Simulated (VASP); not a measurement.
# Ca2BPb (P4/mmm) in VASP: single point with PBE

Aim: the single point of Ca2BPb with PBE.

All numbers are computed with VASP 6.6.1; they aren't measurements. Logs are shortened: lines on timing, memory, paths and dates and some standing lists are left out, and cuts for length are marked.

## 1. The cell of the first run

The structure is tetragonal, space group P4/mmm (No. 123). Conventional cell: a = 3.785 Å, b = 3.785 Å, c = 9.322 Å, α = 90.00°, β = 90.00°, γ = 90.00°. Within 3.5 Å of Ca (site symmetry 4mm) lie 1 B at 2.68 Å and 4 Pb at 3.33 Å. B (site symmetry 4/mmm) has 2 Ca at 2.68 Å within 3.5 Å. Pb (site symmetry 4/mmm) has 8 Ca at 3.33 Å and 4 Pb at 3.78 Å within 4.4 Å.

The cell was generated, and may not be a known phase.

## 2. Single point, PBE

INCAR

```
ALGO = Normal
EDIFF = 1E-6
ENCUT = 500
GGA = PE
GGA_COMPAT = False
ISIF = 2
ISMEAR = 0
LASPH = True
LCHARG = False
LREAL = False
LWAVE = False
NBANDS = 26
NELM = 120
PREC = Accurate
SIGMA = 0.1
```

KPOINTS

```
k-points
0
Gamma
  4 4 4
```

POSCAR

```
Ca2BPb
1.0
    3.7845602035      0.0000000000      0.0000000000
    0.0000000000      3.7845602035      0.0000000000
    0.0000000000      0.0000000000      9.3224073826
Ca B Pb
2 1 1
Direct
    0.0000000000      0.0000000000      0.2874608344
    0.0000000000      0.0000000000      0.7125391656
    0.0000000000      0.0000000000      0.0000000000
    0.5000000000      0.5000000000      0.5000000000
```

Potentials or basis: VASP PAW PBE potentials, release 64 (Ca_sv, B, Pb_d).

Command:

```
$ cat potpaw_PBE.64/Ca_sv/POTCAR potpaw_PBE.64/B/POTCAR potpaw_PBE.64/Pb_d/POTCAR > POTCAR
$ mpirun -np 1 vasp_std > vasp.out
```

OUTCAR:

```text
EDIFF = 1E-6
   ENCUT = 500
   GGA = PE
   ISIF = 2
   ISMEAR = 0
   LASPH = True
   LREAL = False
   NELM = 120
   PREC = Accurate

 ion  position               nearest neighbor table
   1  0.000  0.000  0.287-   4 3.33   4 3.33   4 3.33   4 3.33
   2  0.000  0.000  0.713-   4 3.33   4 3.33   4 3.33   4 3.33
   3  0.000  0.000  0.000-
   4  0.500  0.500  0.500-   1 3.33   2 3.33   1 3.33   2 3.33   1 3.33   2 3.33   1 3.33   2 3.33

  LATTYP: Found a simple tetragonal cell.
 ALAT       =     3.7845602035
 C/A-ratio  =     2.4632736385

  Lattice vectors:

 A1 = (   3.7845602035,   0.0000000000,   0.0000000000)
 A2 = (   0.0000000000,   3.7845602035,   0.0000000000)
 A3 = (   0.0000000000,   0.0000000000,   9.3224073826)

Analysis of symmetry for initial positions (statically):
=====================================================================
 Subroutine PRICEL returns:
 Original cell was already a primitive cell.

 Routine SETGRP: Setting up the symmetry group for a
 simple tetragonal supercell.

 Subroutine GETGRP returns: Found 16 space group operations
 (whereof 16 operations were pure point group operations)
 out of a pool of 16 trial point group operations.

The static configuration has the point symmetry D_4h.

Analysis of symmetry for dynamics (positions and initial velocities):
=====================================================================
 Subroutine PRICEL returns:
 Original cell was already a primitive cell.

 Routine SETGRP: Setting up the symmetry group for a
 simple tetragonal supercell.

 Subroutine GETGRP returns: Found 16 space group operations
 (whereof 16 operations were pure point group operations)
 out of a pool of 16 trial point group operations.

The dynamic configuration has the point symmetry D_4h.

 Subroutine INISYM returns: Found 16 space group operations
 (whereof 16 operations are pure point group operations),
 and found     1 'primitive' translations

----------------------------------------------------------------------------------------

                                     Primitive cell

  volume of cell :     133.5239

  direct lattice vectors                    reciprocal lattice vectors
     3.784560203  0.000000000  0.000000000     0.264231495  0.000000000  0.000000000
     0.000000000  3.784560203  0.000000000     0.000000000  0.264231495  0.000000000
     0.000000000  0.000000000  9.322407383     0.000000000  0.000000000  0.107268430

  length of vectors
     3.784560203  3.784560203  9.322407383     0.264231495  0.264231495  0.107268430

  position of ions in fractional coordinates (direct lattice)
     0.000000000  0.000000000  0.287460834
     0.000000000  0.000000000  0.712539166
     0.000000000  0.000000000  0.000000000
     0.500000000  0.500000000  0.500000000

  ion indices of the primitive-cell ions
   primitive index   ion index
                 1           1
                 2           2
                 3           3
                 4           4

----------------------------------------------------------------------------------------

 KPOINTS: k-points

Automatic generation of k-mesh.
 Grid dimensions read from file:
 generate k-points for:    4    4    4

 Generating k-lattice:

  Cartesian coordinates                     Fractional coordinates (reciprocal lattice)
     0.066057874  0.000000000  0.000000000     0.250000000  0.000000000  0.000000000
     0.000000000  0.066057874  0.000000000     0.000000000  0.250000000  0.000000000
     0.000000000  0.000000000  0.026817107     0.000000000  0.000000000  0.250000000

  Length of vectors
     0.066057874  0.066057874  0.026817107

  Shift w.r.t. Gamma in fractional coordinates (k-lattice)
     0.000000000  0.000000000  0.000000000

 Subroutine IBZKPT returns following result:
 ===========================================

 Found     18 irreducible k-points:

 Following reciprocal coordinates:
            Coordinates               Weight
  0.000000  0.000000  0.000000      1.000000
  0.250000  0.000000  0.000000      4.000000
  0.500000  0.000000  0.000000      2.000000
  0.250000  0.250000  0.000000      4.000000
  0.500000  0.250000  0.000000      4.000000
  0.500000  0.500000  0.000000      1.000000
[... 10 lines left out ...]
  0.500000  0.250000  0.500000      4.000000
  0.500000  0.500000  0.500000      1.000000
   k-points           NKPTS =     18   k-points in BZ     NKDIM =     18   number of bands    NBANDS=     26
   number of dos      NEDOS =    301   number of ions     NIONS =      4
   total plane-waves  NPLWV =  54880
   dimension x,y,z NGX =    28 NGY =   28 NGZ =   70
   dimension x,y,z NGXF=    56 NGYF=   56 NGZF=  140
   ions per type =               2   1   1
   NGX,Y,Z   is equivalent  to a cutoff of  12.30, 12.30, 12.48 a.u.
   NGXF,Y,Z  is equivalent  to a cutoff of  24.60, 24.60, 24.97 a.u.
 SYSTEM =  unknown system
   PREC   = accura    normal or accurate (medium, high low for compatibility)
   ISTART =      0    job   : 0-new  1-cont  2-samecut
   ICHARG =      2    charge: 1-file 2-atom 10-const
   ISPIN  =      1    spin polarized calculation?
   LNONCOLLINEAR =      F non collinear calculations
   LSORBIT =      F    spin-orbit coupling
   LASPH  =      T    aspherical Exc in radial PAW
   ENCUT  =  500.0 eV  36.75 Ry    6.06 a.u.   6.90  6.90 17.00*2*pi/ulx,y,z
   NELM   =    120;   NELMIN=  2; NELMDL= -5     # of ELM steps
   EDIFF  = 0.1E-05   stopping-criterion for ELM
   LREAL  =      F    real-space projection
   EDIFFG = 0.1E-04   stopping-criterion for IOM
   NSW    =      0    number of steps for IOM
   IBRION =     -1    ionic relax: 0-MD 1-quasi-New 2-CG
   NFREE  =      0    steps in history (QN), initial steepest desc. (CG)
   ISIF   =      2    stress and relaxation
   ISYM   =      2    0-nonsym 1-usesym 2-fastsym
   POTIM  = 0.5000    time-step for ionic-motion
   TEBEG  =    0.0;   TEEND  =   0.0 temperature during run
   PSTRESS=    0.0 pullay stress
   NELECT =      37.0000    total number of electrons
   NUPDOWN=      -1.0000    fix difference up-down
   EMIN   =  10.00;   EMAX   =-10.00  energy-range for DOS
   EFERMI =   0.00;   METHOD = LEGACY
   ISMEAR =     0;   SIGMA  =   0.10  broadening in eV -4-tet -1-fermi 0-gaus
   EFERMI_NEDOS =   21; number of points for ismear=-14 and -15
   IALGO  =     38    algorithm
   IMIX   =      4    mixing-type and parameters
     AMIX     =   0.40;   BMIX     =  1.00
     AMIX_MAG =   1.60;   BMIX_MAG =  1.00
  volume/ion in A,a.u.               =      33.38       225.27
  Fermi-wavevector in a.u.,A,eV,Ry     =   1.067306  2.016917 15.498980  1.139143
  Thomas-Fermi vector in A             =   2.202919
   LORBIT       =      0    0 simple, 1 ext, 2 COOP (PROOUT), +10 PAW based schemes
   GGA     = PE    functional components
   LHFCALC =     F    Hartree Fock is set to
   AEXX    =    0.0000 exact exchange contribution
   IVDW    =     0    specifies the selected vdW correction
   LEPSILON=     F    determine dielectric tensor
   LRPA    =     F    only Hartree local field effects (RPA)
 non-spin polarized calculation
 Gauss-broadening in eV      SIGMA  =   0.10
  energy-cutoff  :      500.00
  volume of cell :      133.52
 maximum number of plane-waves:      3416
 NGX is ok and might be reduce to    28

 number of electron      37.0000009 magnetization

 Free energy of the ion-electron system (eV)
  ---------------------------------------------------
  ext. energy  EPLUGINS =         0.00000000
  ---------------------------------------------------
  free energy    TOTEN  =       -10.87578597 eV

  energy without entropy =      -10.83239762  energy(sigma->0) =      -10.85409179

 E-fermi :   2.3181     XC(G=0):  -8.1212

 val. band max:        2.3156820490   @ k =   0.5000   0.0000   0.5000
 cond. band min:       2.3242413166   @ k =   0.5000   0.2500   0.2500
 fundamental gap:      0.0085592676
 Fermi energy:         2.3180528035

 k-point     1 :       0.0000    0.0000    0.0000
  band No.  band energies     occupation
      1     -38.9487      2.00000
      2     -38.9465      2.00000
      3     -19.9588      2.00000
      4     -19.9588      2.00000
      5     -19.9572      2.00000
      6     -19.9572      2.00000
[... 18 lines left out ...]
     25       6.0918      0.00000
     26       6.1576      0.00000

 k-point     2 :       0.2500    0.0000    0.0000
  band No.  band energies     occupation
      1     -38.9449      2.00000
      2     -38.9428      2.00000
      3     -20.0157      2.00000
      4     -20.0101      2.00000
      5     -19.9549      2.00000
      6     -19.9516      2.00000
[... 18 lines left out ...]
     25       5.0665      0.00000
     26       6.1618      0.00000

 k-point     3 :       0.5000    0.0000    0.0000
  band No.  band energies     occupation
      1     -38.9412      2.00000
      2     -38.9392      2.00000
      3     -20.0714      2.00000
      4     -20.0623      2.00000
      5     -19.9509      2.00000
      6     -19.9459      2.00000
[... 18 lines left out ...]
     25       5.7527      0.00000
     26       5.8920      0.00000

 k-point     4 :       0.2500    0.2500    0.0000
  band No.  band energies     occupation
      1     -38.9413      2.00000
      2     -38.9392      2.00000
      3     -20.0117      2.00000
      4     -20.0067      2.00000
      5     -20.0049      2.00000
      6     -20.0047      2.00000
[... 18 lines left out ...]
     25       5.3801      0.00000
     26       5.4836      0.00000

 k-point     5 :       0.5000    0.2500    0.0000
  band No.  band energies     occupation
      1     -38.9376      2.00000
      2     -38.9356      2.00000
      3     -20.0627      2.00000
      4     -20.0574      2.00000
      5     -20.0027      2.00000
      6     -19.9995      2.00000
[... 18 lines left out ...]
     25       5.3372      0.00000
     26       5.8629      0.00000

 k-point     6 :       0.5000    0.5000    0.0000
  band No.  band energies     occupation
      1     -38.9340      2.00000
      2     -38.9320      2.00000
      3     -20.0540      2.00000
      4     -20.0540      2.00000
      5     -20.0524      2.00000
      6     -20.0524      2.00000
[... 253 lines left out ...]
 k-point    15 :       0.5000    0.0000    0.5000
  band No.  band energies     occupation
      1     -38.9412      2.00000
      2     -38.9392      2.00000
      3     -20.0713      2.00000
      4     -20.0625      2.00000
      5     -19.9508      2.00000
      6     -19.9460      2.00000
[... 18 lines left out ...]
     25       5.7402      0.00000
     26       6.0926      0.00000

 k-point    16 :       0.2500    0.2500    0.5000
  band No.  band energies     occupation
      1     -38.9413      2.00000
      2     -38.9392      2.00000
      3     -20.0116      2.00000
      4     -20.0066      2.00000
      5     -20.0050      2.00000
      6     -20.0049      2.00000
[... 18 lines left out ...]
     25       5.3142      0.00000
     26       5.5253      0.00000

 k-point    17 :       0.5000    0.2500    0.5000
  band No.  band energies     occupation
      1     -38.9376      2.00000
      2     -38.9356      2.00000
      3     -20.0625      2.00000
      4     -20.0575      2.00000
      5     -20.0026      2.00000
      6     -19.9997      2.00000
[... 18 lines left out ...]
     25       5.4325      0.00000
     26       5.4962      0.00000

 k-point    18 :       0.5000    0.5000    0.5000
  band No.  band energies     occupation
      1     -38.9340      2.00000
      2     -38.9320      2.00000
      3     -20.0538      2.00000
      4     -20.0538      2.00000
      5     -20.0525      2.00000
      6     -20.0525      2.00000
[... 18 lines left out ...]
     25       5.4872      0.00000
     26       5.6579      0.00000

------------------------ aborting loop because EDIFF is reached ----------------------------------------

  FORCE on cell =-STRESS in cart. coord.  units (eV):
  Direction    XX          YY          ZZ          XY          YZ          ZX
  --------------------------------------------------------------------------------------
  -------------------------------------------------------------------------------------
  Total       -0.0476893     -0.0476893     -0.0194686      0.0000000      0.0000000      0.0000000
  in kB       -0.5722331     -0.5722331     -0.2336073      0.0000000      0.0000000      0.0000000
  external PRESSURE =      -0.4593579 kB  Pullay stress =       0.0000000 kB

 VOLUME and BASIS-vectors are now :
 -----------------------------------------------------------------------------
  energy-cutoff  :      500.00
  volume of cell :      133.52
      direct lattice vectors                 reciprocal lattice vectors
     3.784560203  0.000000000  0.000000000     0.264231495  0.000000000  0.000000000
     0.000000000  3.784560203  0.000000000     0.000000000  0.264231495  0.000000000
     0.000000000  0.000000000  9.322407383     0.000000000  0.000000000  0.107268430

 POSITION                                       TOTAL-FORCE (eV/Angst)
 -----------------------------------------------------------------------------------
      0.00000      0.00000      2.67983         0.000000      0.000000     -0.016769
      0.00000      0.00000      6.64258        -0.000000     -0.000000      0.016769
      0.00000      0.00000      0.00000         0.000000      0.000000      0.000000
      1.89228      1.89228      4.66120         0.000000      0.000000      0.000000
 -----------------------------------------------------------------------------------
    total drift:                                0.000000      0.000000      0.000000

  FREE ENERGIE OF THE ION-ELECTRON SYSTEM (eV)
  ---------------------------------------------------
  free  energy   TOTEN  =       -10.8757859728 eV

  energy  without entropy=      -10.8323976164  energy(sigma->0) =      -10.85409179
```

It took 69 s on 1 thread of Intel Xeon 8481C, shared host; peak memory 0.25 GiB.

What came out:

| Item | Value |
| --- | --- |
| Free energy | -10.8758 eV |
| Pressure | 0.0 GPa |
| Largest force | 0.017 eV/Å |
| Band gap on the k mesh | zero (an odd number of electrons rules out a gap without spin polarisation) |

Forces in eV/Å, atoms in the order of the input:
```
Ca   0.000  0.000 -0.017
Ca   0.000  0.000  0.017
B    0.000  0.000  0.000
Pb   0.000  0.000  0.000
```

Levels at points of the mesh, in eV from the Fermi level:
```tsv
k point	band 15	band 16	band 17	band 18	band 19	band 20	band 21	band 22	band 23	band 24
(0.00, 0.00, 0.00)	-5.68	-2.93	-0.38	0.47	1.62	1.62	1.62	1.84	2.37	2.37
(0.50, 0.00, 0.00)	-5.02	-2.91	-0.93	-0.80	-0.39	1.33	1.85	2.11	2.21	2.27
(0.50, 0.50, 0.00)	-4.37	-1.83	-1.83	-0.65	-0.06	-0.06	0.29	2.01	2.19	2.92
(0.00, 0.00, 0.50)	-5.74	-2.55	-1.14	0.86	1.65	1.81	1.89	1.89	1.95	1.95
(0.50, 0.00, 0.50)	-4.98	-3.07	-1.16	-0.46	0.00	1.06	1.77	1.87	2.24	2.27
(0.50, 0.50, 0.50)	-4.35	-1.83	-1.83	-0.67	-0.07	-0.07	0.03	2.38	2.63	3.17
```

Caveat: the k points lie up to 0.42 Å⁻¹ apart, too coarse for converged energies and pressures of a metal; spin-orbit coupling is left out, which moves the levels of the heavy elements.
